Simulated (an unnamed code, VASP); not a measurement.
# One calculation of Al3C, two programs

INCAR

```
ALGO = Normal ; DIPOL = 0.5 0.5 0.343
EDIFF = 1E-6 ; ENCUT = 520
GGA = PE ; GGA_COMPAT = False
IDIPOL = 3 ; ISIF = 2
ISMEAR = 0 ; ISPIN = 2
LASPH = True ; LCHARG = False
LDIPOL = True ; LORBIT = 11
LREAL = False ; LWAVE = False
MAGMOM = 0 0 0 2 ; NBANDS = 18
NELM = 200 ; NELMDL = -8
PREC = Accurate ; SIGMA = 0.1
```

The input KPOINTS:

```
k-points
0
Gamma
  9 9 1
```

Contents of POSCAR:

```
Al3C
1.0
    2.8567582918      0.0000000000      0.0000000000
   -1.4283791459      2.4740252532      0.0000000000
    0.0000000000      0.0000000000     21.6013782090
Al C
3 1
Direct
    0.6666666667      0.3333333333      0.1851733700
    0.3333333333      0.6666666667      0.2916813796
    0.0000000000      0.0000000000      0.3981865474
    0.3333333333     -0.3333333333      0.4967913670
```

Input for the unnamed code:

```yaml
crystal:
  lattice:
    - [2.8567582918, 0.0, 0.0]
    - [-1.4283791459, 2.4740252532, 0.0]
    - [0.0, 0.0, 21.601378209]
  atoms:
    - { symbol: Al, position: [0.6666666667, 0.3333333333, 0.18517337] }
    - { symbol: Al, position: [0.3333333333, 0.6666666667, 0.2916813796] }
    - { symbol: Al, position: [0.0, 0.0, 0.3981865474] }
    - { symbol: C, position: [0.3333333333, -0.3333333333, 0.496791367], spin: 2.0 }
basis:
  ecutwfc: 420
kpoints:
  mp_grid: { grid: [9, 9, 1] }
hamiltonian:
  xc: pbe
  pseudopotentials: { kind: paw, paw: { folder: soft_1 } }
scf:
  occupations: { method: gaussian, width: 0.1 }
output:
  forces: true
  eigenvalues: true
  populations: true
magnetization:
  spin_polarized: true
efield:
  axis: 3
  dipole_correction: true
  ramp_width: 0.04
```

Alike in both runs: task single point; functional PBE; k mesh 9 × 9 × 1; occupations gaussian, width 0.1 eV; collinear spin.

|  | VASP | unnamed code |
| --- | --- | --- |
| version | VASP 6.6.1 | unnamed code |
| potentials or method | VASP PAW PBE potentials, release 64 (Al, C) | scalar-relativistic, plane waves, PAW |
| plane-wave cutoff (eV) | 520 | 420 |
| valence electrons in the cell | 13 | 13 |

|  | VASP | unnamed code | unnamed code less VASP |
| --- | --- | --- | --- |
| gap on the k mesh at the Fermi level (eV) | none | none | - |
| rms of the force components (eV/Å) | 0.886 | 0.886 | +0.0004 |
| net moment per atom (μB) | 0.00 | 0.00 | 0.000 |

Atom by atom the forces differ by 0.001 eV/Å (rms over components). A gap of «none» marks a metal or a gap that the smearing closes. With one functional, cell and mesh, what is left measures potentials, basis and numerics. The unnamed code's warnings: seeded moment not kept, stability check not made.

Run times:

- unnamed code: 16 s of wall time on 1 thread of an Arm Neoverse V2, started by `dft run input.yaml --threads 1 --pin off --max-ram 3072MiB --backend cpu --events-out ev --progress --plain --runs-dir out`.

Each run was timed once on a shared host, so it is rough. A time includes anything else that the run computed. The unnamed code was a development build. These times show the scale of the cost.
